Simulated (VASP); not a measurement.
MnSe, 2 atoms in the cell. The structure is cubic, space group Fm-3m (No. 225). The conventional cell has a = 5.646 Å, b = 5.646 Å, c = 5.646 Å, α = 90.00°, β = 90.00°, γ = 90.00°. Within 3.7 Å of Mn (site symmetry m-3m) lie 6 Se at 2.82 Å. Se (site symmetry m-3m) has 6 Mn at 2.82 Å within 3.7 Å. 

- Program: VASP 6.6.1
- Task: single point
- Functional: r2SCAN
- Potentials or basis: VASP PAW PBE potentials, release 64 (Mn_pv, Se)
- Cutoff: 520 eV
- k mesh: 14 × 14 × 14
- Occupations: gaussian, width 0.1 eV
- Spin: collinear spin, ferromagnetic start
- Starting moments: [4.98, 0.16] μB
- Dipole correction: no
- Further INCAR settings: ALGO = Normal; EDIFF = 1e-06; NBANDS = 20

Potentials or basis: VASP PAW PBE potentials, release 64 (Mn_pv, Se).

Launch:

```bash
$ cat potpaw_PBE.64/Mn_pv/POTCAR potpaw_PBE.64/Se/POTCAR > POTCAR
$ cp INCAR.step1 INCAR
$ mpirun -np 1 vasp_std > vasp.out
$ cp INCAR.step2 INCAR
$ mpirun -np 1 vasp_std > vasp.out
```

Hardware: 1 thread of Intel(R) Xeon(R) 6975P-C (Granite Rapids), with other jobs on the host.

Task: How long does it take, and how much memory?

Result: Run time: 4.9 min on 1 thread of Intel(R) Xeon(R) 6975P-C (Granite Rapids), on a shared host, peak memory 0.3 GiB. Counts: k points 104.
